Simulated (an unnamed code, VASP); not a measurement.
Two plane-wave programs on GeSe

The input INCAR:

```
SYSTEM = GeSe
  ALGO = Normal
  DIPOL = 0.5 0.5 0.500
  EDIFF = 1E-6
  ENCUT = 410
  GGA = CA
  GGA_COMPAT = .FALSE.
  IDIPOL = 3
  ISIF = 2
  ISMEAR = 0
  LASPH = .TRUE.
  LCHARG = .FALSE.
  LDIPOL = .TRUE.
  LREAL = .FALSE.
  LWAVE = .FALSE.
  NBANDS = 50
  NELM = 120
  NELMDL = -8
  PREC = Accurate
  SIGMA = 0.01
```

File KPOINTS:

```
k-points
0
G
  10 10 1
  0 0 0
```

POSCAR

```
GeSe
1.0
    3.8300000000      0.0000000000      0.0000000000
    0.0000000000      4.3800000000      0.0000000000
    0.0000000000      0.0000000000     24.1788200000
Ge Se
4 4
Direct
    0.7500000000      0.8999369878      0.3314832356
    0.2500000000      0.3961920844      0.4405581914
    0.7500000000      0.6038079156      0.5594418086
    0.2500000000      0.1000630122      0.6685167644
    0.2500000000      0.4986872300      0.3355150577
    0.7500000000     -0.0031610828      0.4351482000
    0.2500000000      1.0031610828      0.5648518000
    0.7500000000      0.5013127700      0.6644849423
```

Input for the unnamed code:

```yaml
crystal:
  lattice:
    - [3.83, 0.0, 0.0]
    - [0.0, 4.38, 0.0]
    - [0.0, 0.0, 24.17882]
  atoms:
    - { symbol: Ge, position: [0.75, 0.8999369878, 0.3314832356] }
    - { symbol: Se, position: [0.25, 0.49868723, 0.3355150577] }
    - { symbol: Se, position: [0.75, -0.0031610828, 0.4351482] }
    - { symbol: Ge, position: [0.25, 0.3961920844, 0.4405581914] }
    - { symbol: Ge, position: [0.75, 0.6038079156, 0.5594418086] }
    - { symbol: Se, position: [0.25, 1.0031610828, 0.5648518] }
    - { symbol: Se, position: [0.75, 0.50131277, 0.6644849423] }
    - { symbol: Ge, position: [0.25, 0.1000630122, 0.6685167644] }
scf:
  occupations: { method: gaussian, width: 0.01 }
  n_extra_bands: 4
output: {}
kpoints:
  mp_grid: { grid: [10, 10, 1] }
  band_path:
    path: [[[0, 0, 0], [0.5, 0, 0]], [[0, 0, 0], [0, 0.5, 0]]]
    npoints: 21
efield:
  axis: 3
  dipole_correction: true
hamiltonian:
  xc: lda
```

Alike in both runs: task single point; functional LDA; k mesh 10 × 10 × 1; occupations gaussian, width 0.01 eV; no spin polarisation.

|  | VASP | unnamed code |
| --- | --- | --- |
| version | VASP 6.6.1 | unnamed code |
| potentials or method | VASP PAW LDA potentials, release 64 (Ge_d, Se) | scalar-relativistic, plane waves, PAW |
| plane-wave cutoff (eV) | 410 | 420 |
| valence electrons in the cell | 80 | 120 |

VASP gave:

| Item | Value |
| --- | --- |
| gap on the k mesh at the Fermi level (eV) | 0.81 |
| least direct gap on the mesh (eV) | 1.00 |

Q: Which values does the unnamed code return?

A: gap on the k mesh at the Fermi level (eV): 0.82; least direct gap on the mesh (eV): 1.01.

LDA's correlation is that of Perdew and Zunger in VASP and of Perdew and Wang (1992) in the unnamed code. VASP's potentials hold 80 valence electrons a cell and the unnamed code's 120, so a difference there can come from the potentials and not from the codes.

Run times:

- unnamed code: 85 s of wall time on 2 threads of an Arm Neoverse V1, started by `dft run input.yaml --threads 2 --pin off --max-ram 6144MiB --backend cpu --events-out ev --progress --plain --runs-dir out`.

Each time is that of a single run on a host shared with other jobs, which can slow it. A time includes anything else that the run computed. The unnamed code was a development build.
